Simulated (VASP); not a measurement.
# NaAl6 (Im-3m) in VASP: further runs, part 2 of 2

VASP 6.6.1.

## Step 4: Single point, PBE

This run uses another cell than the first one, of 31.23 Å³/atom.

The input, INCAR:

```
PREC = Accurate ; ENCUT = 520
EDIFF = 1E-7 ; ISMEAR = 0
SIGMA = 0.1 ; LREAL = False
LASPH = True ; NELM = 100
ALGO = Normal ; ISIF = 2
LWAVE = False ; LCHARG = True
GGA = PE ; LELF = True
LVHAR = True ; NBANDS = 22
```

The input, KPOINTS:

```
Automatic mesh
0
Gamma
  4 4 4
```

The input, POSCAR:

```
NaAl6
1.0
   -3.7950166265      3.7950166265      3.7950166265
    3.7950166265     -3.7950166265      3.7950166265
    3.7950166265      3.7950166265     -3.7950166265
Na Al
1 6
Direct
    0.0000000000      0.0000000000      0.0000000000
    0.0000000000      0.3366918611      0.3366918611
    0.0000000000      0.6633081389      0.6633081389
    0.3366918611      0.0000000000      0.3366918611
    0.6633081389      0.0000000000      0.6633081389
    0.3366918611      0.3366918611      0.0000000000
    0.6633081389      0.6633081389      0.0000000000
```

Potentials or basis: VASP PAW PBE potentials, release 64 (Na_pv, Al).

Started as:

```console
$ cat potpaw_PBE.64/Na_pv/POTCAR potpaw_PBE.64/Al/POTCAR > POTCAR
$ mpirun -np 1 vasp_std > vasp.out
```

OUTCAR:

```text
PREC = Accurate
   ENCUT = 520
   EDIFF = 1E-7
   ISMEAR = 0
   LREAL = False
   LASPH = True
   NELM = 100
   ISIF = 2
   GGA = PE

 ion  position               nearest neighbor table
   1  0.000  0.000  0.000-   2 2.56   3 2.56   4 2.56   5 2.56   6 2.56   7 2.56
   2  0.000  0.337  0.337-   3 2.48   1 2.56
   3  0.000  0.663  0.663-   2 2.48   1 2.56
   4  0.337  0.000  0.337-   5 2.48   1 2.56
   5  0.663  0.000  0.663-   4 2.48   1 2.56
   6  0.337  0.337  0.000-   7 2.48   1 2.56
   7  0.663  0.663  0.000-   6 2.48   1 2.56

[... 390 lines left out ...]
  Total        0.2807353      0.2807353      0.2807353     -0.0000000      0.0000000     -0.0000000
  in kB        2.0573424      2.0573424      2.0573424     -0.0000000      0.0000000     -0.0000000
  external PRESSURE =       2.0573424 kB  Pullay stress =       0.0000000 kB

 VOLUME and BASIS-vectors are now :
 -----------------------------------------------------------------------------
  energy-cutoff  :      520.00
  volume of cell :      218.63
      direct lattice vectors                 reciprocal lattice vectors
    -3.795016626  3.795016626  3.795016626     0.000000000  0.131751728  0.131751728
     3.795016626 -3.795016626  3.795016626     0.131751728  0.000000000  0.131751728
     3.795016626  3.795016626 -3.795016626     0.131751728  0.131751728  0.000000000

 POSITION                                       TOTAL-FORCE (eV/Angst)
 -----------------------------------------------------------------------------------
      0.00000      0.00000      0.00000         0.000000      0.000000     -0.000000
      2.55550      0.00000      0.00000        -0.012791      0.000000     -0.000000
      5.03453      0.00000      0.00000         0.012791      0.000000     -0.000000
      0.00000      2.55550      0.00000         0.000000     -0.012791     -0.000000
      0.00000      5.03453      0.00000         0.000000      0.012791     -0.000000
      0.00000      0.00000      2.55550         0.000000      0.000000     -0.012791
      0.00000      0.00000      5.03453         0.000000      0.000000      0.012791
 -----------------------------------------------------------------------------------
    total drift:                                0.000000     -0.000000     -0.000000

  FREE ENERGIE OF THE ION-ELECTRON SYSTEM (eV)
  ---------------------------------------------------
  free  energy   TOTEN  =       -14.8446297890 eV

  energy  without entropy=      -14.8277037695  energy(sigma->0) =      -14.83616678
```

Wall time 97 s (1 thread of AMD EPYC 7R43 (Zen 3), shared host); peak memory 0.29 GiB.

Results:

- Free energy: -14.8446 eV
- Pressure: 0.2 GPa
- Largest force: 0.013 eV/Å
- Band gap on the k mesh: zero (an odd number of electrons rules out a gap without spin polarisation)

Forces on the atoms (eV/Å):
```
Na   0.000  0.000  0.000
Al  -0.013  0.000  0.000
Al   0.013  0.000  0.000
Al   0.000 -0.013  0.000
Al   0.000  0.013  0.000
Al   0.000  0.000 -0.013
Al   0.000  0.000  0.013
```

Levels at points of the mesh, in eV from the Fermi level:
```
           k point  band 10  band 11  band 12  band 13  band 14  band 15  band 16  band 17
(0.00, 0.00, 0.00)    -2.17    -0.64    -0.64    -0.64     0.06     0.06     0.06     2.20
(0.50, 0.00, 0.00)    -1.20    -0.80    -0.63    -0.28     1.06     1.19     1.61     1.62
(0.50, 0.50, 0.50)    -1.60     0.29     0.29     0.29     1.32     1.32     1.32     2.42
```

## Step 5: Relaxation of cell and atoms, PBE

This run uses another cell than the first one, of 18.16 Å³/atom.

The input, INCAR:

```
SYSTEM = NaAl6
ALGO = Normal
EDIFF = 1E-6
EDIFFG = -0.04
ENCUT = 600
GGA = PE
IBRION = 2
ISIF = 3
ISMEAR = 0
LASPH = .TRUE.
LCHARG = .FALSE.
LREAL = .FALSE.
LWAVE = .FALSE.
NELM = 100
NSW = 90
PREC = Accurate
SIGMA = 0.1
```

The input, KPOINTS:

```
k-points
0
G
  4 4 4
  0 0 0
```

The input, POSCAR:

```
NaAl6
1.0
   -3.1675058700      3.1675058700      3.1675058700
    3.1675058700     -3.1675058700      3.1675058700
    3.1675058700      3.1675058700     -3.1675058700
Na Al
1 6
Direct
    0.0000000000      0.0000000000      0.0000000000
    0.0000000000      0.3404445600      0.3404445600
    0.0000000000      0.6595554400      0.6595554400
    0.3404445600      0.0000000000      0.3404445600
    0.6595554400      0.0000000000      0.6595554400
    0.3404445600      0.3404445600      0.0000000000
    0.6595554400      0.6595554400      0.0000000000
```

Started as:

```console
$ cat potpaw_PBE.64/Na_pv/POTCAR potpaw_PBE.64/Al/POTCAR > POTCAR
$ mpirun -np 1 vasp_std > vasp.out
```

Run time: 5.2 min. Hardware: 1 thread of AMD EPYC 7R43 (Zen 3), shared host; peak memory 0.28 GiB.

The run converged. Its results:

```
Free energy                           : -14.8364 eV
Relaxed volume                        : 31.73 Å³/atom
Relaxed cell                          : a = 6.608 Å, b = 6.608 Å, c = 6.608 Å, α = 109.47°, β = 109.47°, γ = 109.47°
Space group after relaxing (to 0.1 Å) : Im-3m (No. 229)
Energy gained by relaxing             : 904.8 meV/atom
Ionic steps                           : 10
Pressure after relaxing               : -0.1 GPa
Largest force after relaxing          : 0.026 eV/Å
Band gap on the k mesh                : zero (an odd number of electrons rules out a gap without spin polarisation)
```

Forces in eV/Å, atoms in the order of the input:
```
Na   0.000  0.000  0.000
Al  -0.026  0.000  0.000
Al   0.026  0.000  0.000
Al   0.000 -0.026  0.000
Al   0.000  0.026  0.000
Al   0.000  0.000 -0.026
Al   0.000  0.000  0.026
```

The path:
| step | energy change (eV) | largest force (eV/Å) | pressure (GPa) | volume (Å³) |
| --- | --- | --- | --- | --- |
| 1 | 0.0000 | 4.0939 | 33.76 | 127.12 |
| 2 | -4.7537 | 2.3602 | 1.77 | 211.33 |
| 3 | -4.9551 | 2.1770 | 5.67 | 178.54 |
| 4 | -4.9624 | 2.2587 | 4.02 | 190.56 |
| 5 | -6.0938 | 0.9673 | -0.15 | 220.14 |
| 6 | -6.2079 | 0.5806 | -0.98 | 233.30 |
| 7 | -6.2139 | 0.5016 | -1.13 | 236.35 |
| 8 | -6.3150 | 0.2090 | -0.55 | 227.25 |
| 9 | -6.3334 | 0.0417 | -0.06 | 221.84 |
| 10 | -6.3335 | 0.0264 | -0.08 | 222.13 |

Final structure:
```cif
data_structure
_symmetry_space_group_name_H-M 'P 1'
_symmetry_Int_Tables_number 1
_cell_length_a 6.6081
_cell_length_b 6.6081
_cell_length_c 6.6081
_cell_angle_alpha 109.471
_cell_angle_beta 109.471
_cell_angle_gamma 109.471
_cell_volume 222.13
loop_
_atom_site_label
_atom_site_type_symbol
_atom_site_fract_x
_atom_site_fract_y
_atom_site_fract_z
_atom_site_occupancy
Na1 Na 0.00000 0.00000 0.00000 1
Al1 Al 0.00000 0.33709 0.33709 1
Al2 Al 0.00000 0.66291 0.66291 1
Al3 Al 0.33709 0.00000 0.33709 1
Al4 Al 0.66291 0.00000 0.66291 1
Al5 Al 0.33709 0.33709 0.00000 1
Al6 Al 0.66291 0.66291 0.00000 1
```

Levels at points of the mesh, in eV from the Fermi level:
```
           k point  band 10  band 11  band 12  band 13  band 14  band 15  band 16
(0.00, 0.00, 0.00)    -2.14    -0.62    -0.62    -0.62     0.10     0.10     0.10
(0.50, 0.00, 0.00)    -1.23    -0.78    -0.61    -0.27     1.06     1.16     1.59
(0.50, 0.50, 0.50)    -1.59     0.27     0.27     0.27     1.34     1.34     1.34
```

Caveat: the volume moved by over 15 % at a fixed basis, so the end points are rough; the highest band is partly filled, so the run has too few bands.

## Step 6: The runs side by side

| task | cell | k mesh | cutoff (eV) | gap on the mesh (eV) | pressure (GPa) | relaxed volume (Å³/atom) | largest force (eV/Å) |
| --- | --- | --- | --- | --- | --- | --- | --- |
| single point | a = 6.624 Å, angles 109.5°, 7 atoms, atomic positions A | 8 × 8 × 8 | 520 | none | 0.0 | - | 0.01 |
| relaxation of cell and atoms | relaxed from a = 6.573 Å, angles 109.5°, 7 atoms, atomic positions B | 8 × 8 × 8 | 600 | none | 0.0 | 31.97 | - |
| single point | a = 6.573 Å, angles 109.5°, 7 atoms, atomic positions B | 4 × 4 × 4 | 520 | none | 0.2 | - | 0.01 |
| relaxation of cell and atoms | relaxed from a = 5.486 Å, angles 109.5°, 7 atoms, atomic positions C | 4 × 4 × 4 | 600 | none | -0.1 | 31.73 | 0.03 |

Alike in all rows: level PBE; potentials or basis VASP PAW PBE potentials, release 64 (Na_pv, Al); no spin polarisation; smearing gaussian 0.1 eV.

Caveats: the highest band is partly filled, so the run has too few bands (at least some runs); the volume moved by over 15 % at a fixed basis, so the end points are rough (at least some runs).

Absolute energies hang on the potentials; compare differences alone.
